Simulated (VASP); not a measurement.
Crystal: TaTi.

```
Ti Ta
1.0
     1.63288   -2.29749    0.00000
     1.63288    2.29749    0.00000
     0.00000    0.00000    4.68413
Ti Ta
1 1
Direct
  0.50000 0.50000 0.50000
  0.00000 0.00000 0.00000
```

| Quantity | Value |
| --- | --- |
| Program | VASP 6.6.1 |
| Task | relaxation of volume and atoms at fixed shape |
| Functional | LDA |
| Potentials or basis | VASP PAW LDA potentials, release 64 (Ti_sv, Ta_pv) |
| Cutoff | 500 eV |
| k mesh | 10 × 10 × 6 |
| Occupations | gaussian, width 0.1 eV |
| Spin | no spin polarisation |

At the start: pressure -8.9 GPa; volume 17.57 Å³/atom.

**Question.** Where does the relaxation end?

**Answer.** Over 4 steps the energy falls by 30.0 meV/atom and the volume is 16.55 Å³/atom (-5.8 %); space group Cmmm (No. 65, to 0.1 Å) before and after.

Step by step:
```
step  energy change (eV)  largest force (eV/Å)  pressure (GPa)  volume (Å³)
   1              0.0000                0.0000           -8.93        35.15
   2              0.0684                0.0000           16.32        30.39
   3             -0.0600                0.0000           -0.21        33.13
   4             -0.0600                0.0000           -0.02        33.09
```

Final structure:
```
Ti Ta
1.0
     1.60042   -2.25182    0.00000
     1.60042    2.25182    0.00000
     0.00000    0.00000    4.59103
Ti Ta
1 1
Direct
  0.50000 0.50000 0.50000
  0.00000 0.00000 0.00000
```

The LDA cell relaxation behind this (2 atoms in its input) needed 2.4 min on one MPI rank of Intel Xeon 8481C. The command was `mpirun -np 1 vasp_std > vasp.out`. The host was shared, so the time is rough.
